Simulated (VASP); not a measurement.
The system is ZnCd2S3.

```
Zn Cd S
1.0
     4.89403    0.00000    0.00000
     0.00000    4.89403    0.00000
     0.00000    0.00000    5.53586
Zn Cd S
1 2 3
Direct
  0.50000 0.50000 0.50000
  0.00000 0.50000 0.00000
  0.50000 0.00000 0.00000
  0.00000 0.50000 0.50000
  0.50000 0.00000 0.50000
  0.00000 0.00000 0.50000
```

The cell was generated, and may not be a known phase.

- Program: VASP 6.6.1
- Task: relaxation of cell and atoms
- Functional: PBE
- Potentials or basis: VASP PAW PBE potentials, release 64 (Zn, Cd, S)
- Cutoff: 600 eV
- k mesh: 4 × 4 × 4
- Occupations: gaussian, width 0.1 eV
- Spin: no spin polarisation

At the start: pressure 0.3 GPa; volume 22.10 Å³/atom.

How do energy, volume and symmetry change on relaxing?

Over 5 steps the energy falls by 7.0 meV/atom and the volume is 22.55 Å³/atom (+2.1 %); space group P4/mmm (No. 123, to 0.1 Å) before and after.

Step by step:
| step | energy change (eV) | largest force (eV/Å) | pressure (GPa) | volume (Å³) |
| --- | --- | --- | --- | --- |
| 1 | 0.0000 | 0.0000 | 0.34 | 132.59 |
| 2 | -0.0342 | 0.0000 | 0.35 | 133.47 |
| 3 | -0.0409 | 0.0000 | 0.40 | 134.10 |
| 4 | -0.0410 | 0.0000 | 0.39 | 134.06 |
| 5 | -0.0422 | 0.0000 | -0.07 | 135.31 |

Final structure:
```xyz
6
Lattice="4.8616 0.0000 0.0000 0.0000 4.8616 0.0000 0.0000 0.0000 5.7250" Properties=species:S:1:pos:R:3 pbc="T T T"
Zn    2.4308    2.4308    2.8625
Cd    0.0000    2.4308    5.7250
Cd    2.4308    4.8616    5.7250
S     0.0000    2.4308    2.8625
S     2.4308    0.0000    2.8625
S     0.0000    0.0000    2.8625
```

Cost: the PBE cell relaxation behind this (6 atoms in its input) needed 2.7 min on one MPI rank of AMD EPYC 9R45 (Zen 5). Command: `mpirun -np 1 vasp_std > vasp.out`. The host was shared with other jobs, which can slow a run.
